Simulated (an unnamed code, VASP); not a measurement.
One calculation of Te, two programs

Contents of INCAR:

```
SYSTEM = Te
PREC = Accurate ; ENCUT = 520
EDIFF = 1E-6 ; ISMEAR = 0
SIGMA = 0.15 ; LREAL = .FALSE.
LASPH = .TRUE. ; NELM = 100
ALGO = Normal ; ISIF = 2
LWAVE = .FALSE. ; LCHARG = .FALSE.
GGA = PS ; NBANDS = 9
```

The input KPOINTS:

```
Automatic mesh
0
G
  15 15 15
  0 0 0
```

File POSCAR:

```
Te
1.0
    2.2303639300      1.2877012154      1.8574470808
   -2.2303639300      1.2877012154      1.8574470808
    0.0000000000     -2.5754024307      1.8574470809
Te
1
Direct
    0.5000000000      0.5000000000      0.5000000000
```

Input for the unnamed code:

```yaml
crystal:
  lattice:
    - [2.23036393, 1.2877012154, 1.8574470808]
    - [-2.23036393, 1.2877012154, 1.8574470808]
    - [0.0, -2.5754024307, 1.8574470809]
  atoms:
    - { symbol: Te, position: [0.5, 0.5, 0.5] }
basis:
  ecutwfc: 420
kpoints:
  mp_grid: { grid: [15, 15, 15] }
hamiltonian:
  xc: pbesol
  pseudopotentials: { kind: paw }
scf:
  occupations: { method: gaussian, width: 0.15 }
output:
  forces: true
  stress: true
  eigenvalues: true
```

Alike in both runs: task single point; functional PBEsol; k mesh 15 × 15 × 15; occupations gaussian, width 0.15 eV; no spin polarisation.

```csv
,VASP,unnamed code
version,VASP 6.6.1,unnamed code
potentials or method,"VASP PAW PBE potentials, release 64 (Te)","scalar-relativistic, plane waves, PAW"
plane-wave cutoff (eV),520,420
valence electrons in the cell,6,16
```

```tsv
	VASP	unnamed code	unnamed code less VASP
gap on the k mesh at the Fermi level (eV)	none	none	-
pressure (GPa)	-1.4	-1.4	-0.03
```

VASP's potentials were made for PBE, not for PBEsol. A gap of «none» marks a metal or a gap that the smearing closes. With one functional, cell and mesh, what is left measures potentials, basis and numerics. VASP's potentials hold 6 valence electrons a cell and the unnamed code's 16, so a difference there can come from the potentials and not from the codes.

Spin-orbit coupling is off throughout.

Run times:

|  | unnamed code | VASP |
| --- | --- | --- |
| wall time | 12 s | not given |
| run on | 1 thread | 1 core |
| processor | Arm Neoverse N1 | Intel Xeon 6975P-C (Granite Rapids) |
| launch command | `dft run input.yaml --threads 1 --pin off --max-ram 2048MiB --backend cpu --events-out ev --progress --plain --runs-dir out` | `mpirun -np 1 vasp_std > vasp.out` |

Each time is that of a single run on a shared host, so it is rough. A run may also have computed things that aren't shown. The unnamed code was a development build. These times show the scale of the cost.
